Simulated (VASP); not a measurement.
Write the native input for VASP 6.6.1 that does the following.

```
Task                   : single point
Functional             : PBEsol
Potentials or basis    : VASP PAW PBE potentials, release 64 (Al, Cu_sv_GW)
Cutoff                 : 820 eV
k mesh                 : 1 × 1 × 1
Occupations            : gaussian, width 0.1 eV
Spin                   : no spin polarisation
Dipole correction      : no
Further INCAR settings : ALGO = Normal; EDIFF = 1e-06; NBANDS = 22
```

The structure of Al3Cu lies in POSCAR:

```
Al3Cu
1.0
    3.8687943887     -0.0221393567     -0.0087373263
   -0.0221393567      3.9265649210     -0.0449389254
   -0.0087373263     -0.0449389254      3.9340516021
Al Cu
3 1
Direct
    0.0125637624      0.5008512595      0.4883486808
    0.4677572800      0.0317699440      0.5258916122
    0.5151490406      0.5124241363     -0.0170429540
    0.0135910931     -0.0192305510      0.0022093981
```

One way to write it, as run:

INCAR

```
SYSTEM = Al3Cu
PREC = Accurate ; ENCUT = 820
EDIFF = 1E-6 ; ISMEAR = 0
SIGMA = 0.1 ; LREAL = .False.
LASPH = .True. ; NELM = 120
ALGO = Normal ; ISIF = 2
LWAVE = .False. ; LCHARG = .False.
GGA = PS ; NBANDS = 22
GGA_COMPAT = .False.
```

KPOINTS

```
Automatic mesh
0
Gamma
  1 1 1
  0 0 0
```

Potentials or basis: VASP PAW PBE potentials, release 64 (Al, Cu_sv_GW).

Run with:

```sh
$ cat potpaw_PBE.64/Al/POTCAR potpaw_PBE.64/Cu_sv_GW/POTCAR > POTCAR
$ mpirun -np 1 vasp_gam > vasp.out
```

Results of the run:

| Item | Value |
| --- | --- |
| Pressure | -3.4 GPa |
| Largest force | 1.187 eV/Å |

Caveat: the k points lie up to 1.62 Å⁻¹ apart, too coarse for converged energies, forces and pressures; the PAW data sets were made with another functional, which shifts forces and pressure a little.

Run time: 6.1 s on 1 thread of Intel(R) Xeon(R) 6975P-C (Granite Rapids) (shared host), peak memory 0.22 GiB.
